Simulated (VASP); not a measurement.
# Ti (Im-3m) in VASP: a series of runs, part 2 of 2

VASP 6.6.1.

## 4. Single point, PBE, collinear spin (18.03 Å³/atom)

This run uses another cell than the first one, of 18.03 Å³/atom.

INCAR reads:

```
  PREC = Accurate
  ENCUT = 520
  EDIFF = 1E-7
  ISMEAR = 0
  SIGMA = 0.15
  LREAL = False
  LASPH = True
  NELM = 150
  ALGO = Fast
  ISIF = 2
  LWAVE = False
  LCHARG = False
  ISPIN = 2
  MAGMOM = 0.2
  LORBIT = 11
  NUPDOWN = 0.2
  LMAXMIX = 4
  GGA = PE
  NBANDS = 16
```

KPOINTS reads:

```
Automatic mesh
0
Gamma
  22 22 22
```

POSCAR reads:

```
Ti
1.0
   -1.6518192362      1.6518192362      1.6518192362
    1.6518192362     -1.6518192362      1.6518192362
    1.6518192362      1.6518192362     -1.6518192362
Ti
1
Direct
    0.0000000000      0.0000000000      0.0000000000
```

Potentials or basis: VASP PAW PBE potentials, release 64 (Ti_sv).

Launch:

```bash
> cat potpaw_PBE.64/Ti_sv/POTCAR > POTCAR
> mpirun -np 1 vasp_std > vasp.out
```

OUTCAR:

```text
PREC = Accurate
   ENCUT = 520
   EDIFF = 1E-7
   ISMEAR = 0
   LREAL = False
   LASPH = True
   NELM = 150
   ISIF = 2
   ISPIN = 2
   LORBIT = 11
   NUPDOWN = 0.2
   GGA = PE

 ion  position               nearest neighbor table
   1  0.000  0.000  0.000-

  LATTYP: Found a body centered cubic cell.
 ALAT       =     3.3036384724

  Lattice vectors:

 A1 = (  -1.6518192362,   1.6518192362,   1.6518192362)
 A2 = (   1.6518192362,  -1.6518192362,   1.6518192362)
 A3 = (   1.6518192362,   1.6518192362,  -1.6518192362)

Analysis of symmetry for initial positions (statically):
=====================================================================
 Subroutine PRICEL returns:
 Original cell was already a primitive cell.

 Routine SETGRP: Setting up the symmetry group for a
 body centered cubic supercell.

 Subroutine GETGRP returns: Found 48 space group operations
 (whereof 48 operations were pure point group operations)
 out of a pool of 48 trial point group operations.

The static configuration has the point symmetry O_h .

Analysis of symmetry for dynamics (positions and initial velocities):
[... 637 lines left out ...]

 [... further k-points ...]

 spin component 2

 k-point     1 :       0.0000    0.0000    0.0000
  band No.  band energies     occupation
      1     -48.8387      1.00000
      2     -24.7361      1.00000
      3     -24.7361      1.00000
      4     -24.7361      1.00000
      5       1.9063      1.00000
      6       8.7437      0.00000
[... 435 lines left out ...]
      5       3.1261      1.00000
      6       8.2989      0.00000
[... 8 lines left out ...]
     15      29.3584      0.00000
     16      31.3509      0.00000

 [... further k-points ...]

------------------------ aborting loop because EDIFF is reached ----------------------------------------

  FORCE on cell =-STRESS in cart. coord.  units (eV):
  Direction    XX          YY          ZZ          XY          YZ          ZX
  --------------------------------------------------------------------------------------
  -------------------------------------------------------------------------------------
  Total       -0.4918276     -0.4918276     -0.4918276     -0.0000000      0.0000000     -0.0000000
  in kB      -43.7095135    -43.7095135    -43.7095135     -0.0000000      0.0000000     -0.0000000
  external PRESSURE =     -43.7095135 kB  Pullay stress =       0.0000000 kB

 VOLUME and BASIS-vectors are now :
 -----------------------------------------------------------------------------
  energy-cutoff  :      520.00
  volume of cell :       18.03
      direct lattice vectors                 reciprocal lattice vectors
    -1.651819236  1.651819236  1.651819236     0.000000000  0.302696560  0.302696560
     1.651819236 -1.651819236  1.651819236     0.302696560  0.000000000  0.302696560
     1.651819236  1.651819236 -1.651819236     0.302696560  0.302696560  0.000000000

 POSITION                                       TOTAL-FORCE (eV/Angst)
 -----------------------------------------------------------------------------------
      0.00000      0.00000      0.00000         0.000000      0.000000     -0.000000
 -----------------------------------------------------------------------------------
    total drift:                               -0.000000      0.000000      0.000000

  FREE ENERGIE OF THE ION-ELECTRON SYSTEM (eV)
  ---------------------------------------------------
  free  energy   TOTEN  =        -7.7255358502 eV

  energy  without entropy=       -7.6975069208  energy(sigma->0) =       -7.71152139

 total charge

# of ion       s       p       d       tot
------------------------------------------
    1        2.236   6.105   1.881  10.222

 magnetization (x)

# of ion       s       p       d       tot
------------------------------------------
    1        0.001   0.011   0.127   0.139
```

OSZICAR:

```text
N       E                     dE             d eps       ncg     rms          rms(c)
DAV:   1     0.903079188453E+02    0.90308E+02   -0.56913E+03 21104   0.851E+02
DAV:   2    -0.462049508260E+01   -0.94928E+02   -0.90900E+02 23488   0.249E+02
DAV:   3    -0.875277759288E+01   -0.41323E+01   -0.41048E+01 24952   0.521E+01
DAV:   4    -0.883127279569E+01   -0.78495E-01   -0.78469E-01 25352   0.670E+00
DAV:   5    -0.883279976315E+01   -0.15270E-02   -0.15270E-02 24384   0.846E-01    0.807E+00
RMM:   6    -0.770866341468E+01    0.11241E+01   -0.97457E-01 26114   0.949E+00    0.166E+00
RMM:   7    -0.771217768816E+01   -0.35143E-02   -0.11811E-01 28271   0.237E+00    0.115E+00
RMM:   8    -0.772242524843E+01   -0.10248E-01   -0.57065E-02 30111   0.198E+00    0.537E-01
RMM:   9    -0.772531057089E+01   -0.28853E-02   -0.15652E-02 30771   0.975E-01    0.136E-01
RMM:  10    -0.772543849366E+01   -0.12792E-03   -0.38272E-03 31452   0.433E-01    0.132E-01
RMM:  11    -0.772549129622E+01   -0.52803E-04   -0.11301E-03 30842   0.262E-01    0.231E-02
RMM:  12    -0.772552216237E+01   -0.30866E-04   -0.23029E-04 31608   0.106E-01    0.976E-03
RMM:  13    -0.772553121904E+01   -0.90567E-05   -0.63227E-05 32275   0.457E-02    0.881E-03
RMM:  14    -0.772553404117E+01   -0.28221E-05   -0.19725E-05 31067   0.276E-02    0.199E-03
RMM:  15    -0.772553544108E+01   -0.13999E-05   -0.51279E-06 29241   0.103E-02    0.337E-03
RMM:  16    -0.772553570860E+01   -0.26752E-06   -0.16037E-06 25018   0.707E-03    0.983E-04
RMM:  17    -0.772553581522E+01   -0.10662E-06   -0.49424E-07 22072   0.340E-03    0.591E-04
RMM:  18    -0.772553585022E+01   -0.34997E-07   -0.18235E-07 20892   0.202E-03
   1 F= -.77255359E+01 E0= -.77115214E+01  d E =-.280289E-01  mag=     0.2000
```

It took 84 s on 1 thread of Intel Xeon 6975P-C (Granite Rapids), shared host; peak memory 0.25 GiB.

Results:

```yaml
Free_energy: -7.7255 eV
Pressure: -4.4 GPa
Net_moment: 0.20 μB per cell
Site_moments: Ti +0.14 μB
Valence_electrons_inside_the_program's_atomic_spheres: Ti 10.22
```

Caveat: the cell stands under tension; the total moment is fixed, so each spin has its own Fermi level and the state may be an excited one.

## 5. Summary

| fixed moment (μB) | cell | pressure (GPa) | moment (μB) |
| --- | --- | --- | --- |
| 0.9 | a = 2.819 Å, angles 109.5°, 1 atom | 1.7 | 0.90 |
| 0.1 | a = 2.819 Å, angles 109.5°, 1 atom | -0.2 | 0.10 |
| 0.2 | a = 2.861 Å, angles 109.5°, 1 atom | -4.4 | 0.20 |

Alike in all rows: task single point; level PBE; potentials or basis VASP PAW PBE potentials, release 64 (Ti_sv); spin collinear; k mesh 22 × 22 × 22; cutoff (eV) 520; smearing gaussian 0.15 eV.

Caveats: the total moment is fixed, so each spin has its own Fermi level and the state may be an excited one; the cell stands under tension (at least some runs).

Absolute energies hang on the potentials; compare differences alone.
